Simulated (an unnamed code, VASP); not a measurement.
# AlNi in VASP and in the unnamed code

```xyz
14
Lattice="4.0477 0.0000 0.0000 -2.0239 3.5054 0.0000 0.0000 0.0000 25.7411" Properties=species:S:1:pos:R:3 pbc="T T T"
Ni    0.0000    2.3369    7.5000
Ni    0.0000    0.0000    9.1525
Ni    2.0239    1.1685   10.8049
Ni    0.0000    2.3369   12.4574
Ni    0.0000    0.0000   14.1099
Ni    2.0239    1.1685   15.7624
Ni    0.0000    2.3369   17.4148
Al    2.0239    1.1685    8.3262
Al    0.0000    2.3369    9.9787
Al    0.0000    0.0000   11.6312
Al    2.0239    1.1685   13.2837
Al    0.0000    2.3369   14.9361
Al    0.0000    0.0000   16.5886
Al    2.0239    1.1685   18.2411
```

Alike in both runs: task single point; functional PBEsol; k mesh 9 × 9 × 1; occupations gaussian, width 0.1 eV; no spin polarisation.

|  | VASP | unnamed code |
| --- | --- | --- |
| version | VASP 6.6.1 | unnamed code |
| potentials or method | VASP PAW PBE potentials, release 64 (Ni, Al) | scalar-relativistic, plane waves, PAW |
| plane-wave cutoff (eV) | 520 | 420 |
| valence electrons in the cell | 91 | 147 |

```tsv
	VASP	unnamed code	unnamed code less VASP
gap on the k mesh at the Fermi level (eV)	none	none	-
rms of the force components (eV/Å)	0.286	0.291	+0.0052
```

VASP's potentials were made for PBE, not for PBEsol. A gap of «none» marks a metal or a gap that the smearing closes. With one functional, cell and mesh, what is left measures potentials, basis and numerics. VASP's potentials hold 91 valence electrons a cell and the unnamed code's 147, so a difference there can come from the potentials and not from the codes. The unnamed code's warnings: xc potential rough in thin density.

How long it took:

|  | VASP | unnamed code |
| --- | --- | --- |
| wall time | not given | 53 s |
| run on | 1 core | 2 threads |
| processor | AMD EPYC 9R45 (Zen 5) | Arm Neoverse V1 |
| launch command | `mpirun -np 1 vasp_std > vasp.out` | `dft run input.yaml --threads 2 --pin off --max-ram 5120MiB --backend cpu --events-out ev --progress --plain --runs-dir out` |

Each time is that of a single run on a host shared with other jobs, which can slow it. A run may also have computed things that aren't shown. The unnamed code was a development build. These times show the scale of the cost.
